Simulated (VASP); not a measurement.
Runs of VASP 6.6.1 on PbS. The structure is that of space group Fm-3m (No. 225), or close to it. The cells are those of the table. 

```csv
cell,smearing,gap on the mesh (eV),pressure (GPa)
"a = 4.249 Å, angles 60.0°, 2 atoms",gaussian 0.02 eV,(b),(a)
"a = 4.118 Å, angles 60.0°, 2 atoms",gaussian 0.02 eV,0.14,6.0
"a = 4.206 Å, angles 60.0°, 2 atoms",gaussian 0.02 eV,0.39,1.6
"a = 4.277 Å, angles 60.0°, 2 atoms",gaussian 0.01 eV,(c),-1.1
```

Alike in all rows: task single point; level PBE; potentials or basis VASP PAW PBE potentials, release 64 (Pb_d, S); no spin polarisation; k mesh 10 × 10 × 10; cutoff (eV) 500.

Q: Fill in the values left out.

A: (a) -0.1; (b) 0.50; (c) 0.56.

Caveats: spin-orbit coupling is left out, which moves the levels of the heavy elements; the cell stands under pressure (at least some runs).

A k mesh can miss the band edges, and the runs leave out spin-orbit coupling on Pb.

Cost: 4 timed runs behind this (PBE single point; inputs of 2 atoms) took 22 to 41 s of wall time each, on one MPI rank of Intel Xeon (Emerald Rapids) or Intel Xeon 8481C. Launch command: `mpirun -np 1 vasp_std > vasp.out`. The hosts were shared with other jobs, which can slow a run.
